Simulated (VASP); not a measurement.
Write the native input for VASP 6.6.1 that does the following.

- Task: single point
- Functional: HSE06
- Potentials or basis: VASP PAW PBE potentials, release 64 (Zn, S)
- Cutoff: 400 eV
- k mesh: 4 × 4 × 4
- Occupations: gaussian, width 0.01 eV
- Spin: no spin polarisation
- Dipole correction: no
- Grid for exact exchange (PRECFOCK): Normal
- Further INCAR settings: ALGO = Normal; EDIFF = 1e-06; NBANDS = 16
- Share of exact exchange: 0.25
- Screening parameter: 0.2079 1/Å

ZnS:

```
CELL_PARAMETERS angstrom
0.00000 2.68912 2.66530
2.68912 0.00000 2.66530
2.68912 2.68912 0.00000
ATOMIC_POSITIONS crystal
Zn 0.00000 0.00000 0.00000
S 0.25000 0.25000 0.25000
```

These files were run (other wordings do the same):

POSCAR

```
ZnS
1.0
    0.0000000000      2.6891196272      2.6653014361
    2.6891196272      0.0000000000      2.6653014361
    2.6891196272      2.6891196272      0.0000000000
Zn S
1 1
Direct
    0.0000000000      0.0000000000      0.0000000000
    0.2500000000      0.2500000000      0.2500000000
```

INCAR.step1

```
  PREC = Accurate
  ENCUT = 400
  EDIFF = 1E-5
  ISMEAR = 0
  SIGMA = 0.01
  LREAL = F
  LASPH = T
  NELM = 120
  ALGO = Normal
  ISIF = 2
  LWAVE = T
  LCHARG = F
  GGA = PE
  NBANDS = 16
  GGA_COMPAT = F
```

INCAR.step2

```
  PREC = Accurate
  ENCUT = 400
  EDIFF = 1E-6
  ISMEAR = 0
  SIGMA = 0.01
  LREAL = F
  LASPH = T
  NELM = 120
  ALGO = Normal
  ISIF = 2
  LWAVE = F
  LCHARG = F
  GGA = PE
  LHFCALC = T
  HFSCREEN = 0.2079
  PRECFOCK = Normal
  ISTART = 1
  NBANDS = 16
  GGA_COMPAT = F
```

KPOINTS

```
regular mesh
0
Gamma
  4 4 4
```

Potentials or basis: VASP PAW PBE potentials, release 64 (Zn, S).

Command:

```sh
$ cat potpaw_PBE.64/Zn/POTCAR potpaw_PBE.64/S/POTCAR > POTCAR
$ cp INCAR.step1 INCAR
$ mpirun -np 1 vasp_std > vasp.out
$ cp INCAR.step2 INCAR
$ mpirun -np 1 vasp_std > vasp.out
```

Results of the run:

* Pressure: 2.8 GPa
* Band gap on the k mesh: 3.43 eV

Caveat: the k points lie up to 0.51 Å⁻¹ apart; the PAW data sets were made with another functional, which shifts forces and pressure a little.

It took 7 min on 1 thread of Intel Xeon 8481C, on a shared host, peak memory 0.26 GiB.
